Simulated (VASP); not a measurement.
Wanted: the native input for a VASP 6.6.1 run.

```yaml
Task: single point
Functional: PBE
Potentials_or_basis: VASP PAW PBE potentials, release 64 (B, P)
Cutoff: 500 eV
k_mesh: 8 × 8 × 8
Occupations: fermi-dirac, width 0.01 eV
Spin: no spin polarisation
Dipole_correction: no
Further_INCAR_settings: ALGO = Normal; EDIFF = 1e-06; NBANDS = 11
```

The structure of BP lies in POSCAR:

```
BP
1.0
    0.0000000000      2.2740492018      2.2740492018
    2.2740492018      0.0000000000      2.2740492018
    2.2740492018      2.2740492018      0.0000000000
B P
1 1
Direct
    0.0000000000      0.0000000000      0.0000000000
    0.7499999994      0.7499999994      0.7499999994
```

The input as run:

INCAR

```
SYSTEM = BP
  PREC = Accurate
  ENCUT = 500
  EDIFF = 1E-6
  ISMEAR = -1
  SIGMA = 0.01
  LREAL = .False.
  LASPH = .True.
  NELM = 120
  ALGO = Normal
  ISIF = 2
  LWAVE = .False.
  LCHARG = .True.
  GGA = PE
  LELF = .True.
  LVHAR = .True.
  NBANDS = 11
  GGA_COMPAT = .False.
```

KPOINTS

```
Automatic mesh
0
Gamma
  8 8 8
  0 0 0
```

Potentials or basis: VASP PAW PBE potentials, release 64 (B, P).

Run with:

```console
$ cat potpaw_PBE.64/B/POTCAR potpaw_PBE.64/P/POTCAR > POTCAR
$ mpirun -np 1 vasp_std > vasp.out
```

Results of the run:

| Property | Result |
| --- | --- |
| Pressure | -0.2 GPa |
| Band gap on the k mesh | 1.28 eV (least direct gap 3.39 eV) |

It took 8.7 s on 1 thread of Intel Xeon 8481C, with other jobs on the host, peak memory 0.13 GiB.
